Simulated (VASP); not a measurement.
Set up this calculation in VASP 6.6.1, as the native input.

```yaml
Task: relaxation of volume and atoms at fixed shape
Functional: PBEsol
Potentials_or_basis: VASP PAW PBE potentials, release 64 (Cs_sv)
Cutoff: 500 eV
k_mesh: 5 × 5 × 5
Occupations: fermi-dirac, width 0.1 eV
Spin: no spin polarisation
Dipole_correction: no
Further_INCAR_settings: ALGO = Normal; EDIFF = 1e-07; IBRION = 2; EDIFFG = -0.02; NSW = 80; ISIF = 8
```

The structure of Cs lies in POSCAR:

```
Cs
1.0
   -2.7500754600      2.7500754600      4.0972389800
    2.7500754600     -2.7500754600      4.0972389800
    2.7500754600      2.7500754600     -4.0972389800
Cs
1
Direct
    0.0000000000      0.0000000000      0.0000000000
```

The input as run:

INCAR

```
PREC = Accurate
ENCUT = 500
EDIFF = 1E-7
ISMEAR = -1
SIGMA = 0.1
LREAL = F
LASPH = T
NELM = 120
ALGO = Normal
ISIF = 8
LWAVE = F
LCHARG = F
GGA = PS
IBRION = 2
NSW = 80
EDIFFG = -0.02
GGA_COMPAT = F
NELMIN = 4
```

KPOINTS

```
regular mesh
0
Gamma
  5 5 5
```

Potentials or basis: VASP PAW PBE potentials, release 64 (Cs_sv).

Command:

```bash
$ cat potpaw_PBE.64/Cs_sv/POTCAR > POTCAR
$ mpirun -np 1 vasp_std > vasp.out
```

It gave:

```yaml
Relaxed_volume: 107.29 Å³/atom
Relaxed_cell: a = 5.384 Å, b = 5.384 Å, c = 5.384 Å, α = 121.74°, β = 121.74°, γ = 87.02°
Space_group_after_relaxing_to_0.1_Å: I4/mmm (No. 139)
Energy_gained_by_relaxing: 13.1 meV/atom
Ionic_steps: 4
Pressure_after_relaxing: 0.0 GPa
Band_gap_on_the_k_mesh: zero (an odd number of electrons rules out a gap without spin polarisation)
```

Caveat: the PAW data sets were made with another functional, which shifts forces and pressure a little; spin-orbit coupling is left out, which moves the levels of the heavy elements.

It took 86 s on 1 thread of Intel Xeon 8481C (shared host), peak memory 0.26 GiB.
